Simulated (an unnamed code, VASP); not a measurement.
## One calculation of SrTe, two programs

```
CELL_PARAMETERS angstrom
0.00000 3.35276 3.35276
3.35276 0.00000 3.35276
3.35276 3.35276 0.00000
ATOMIC_POSITIONS crystal
Sr 0.00000 0.00000 0.00000
Te 0.50000 0.50000 0.50000
```

Alike in both runs: task single point; functional LDA; k mesh 4 × 4 × 4; no spin polarisation.

|  | VASP | unnamed code |
| --- | --- | --- |
| version | VASP 6.6.1 | unnamed code |
| potentials or method | VASP PAW LDA potentials, release 64 (Sr_sv, Te) | plane waves, PAW |
| plane-wave cutoff (eV) | 500 | 420 |
| occupations | gaussian, width 0.01 eV | fixed |
| valence electrons in the cell | 16 | 26 |

|  | VASP | unnamed code | unnamed code less VASP |
| --- | --- | --- | --- |
| gap on the k mesh at the Fermi level (eV) | 1.61 | 1.65 | +0.033 |

LDA's correlation is that of Perdew and Zunger in VASP and of Perdew and Wang (1992) in the unnamed code. VASP's potentials hold 16 valence electrons a cell and the unnamed code's 26, so a difference there can come from the potentials and not from the codes.

Neither program's run includes spin-orbit coupling.

Time and hardware:

- unnamed code: 1.9 s of wall time on 4 threads of an Arm Neoverse V2, started by `dft run input.yaml --threads 4 --pin off --max-ram 3686MiB --backend cpu --events-out ev --progress --plain --runs-dir out`.

Each time is that of a single run on a host shared with other jobs, which can slow it. A time includes anything else that the run computed. The unnamed code was a development build. These times show the scale of the cost.
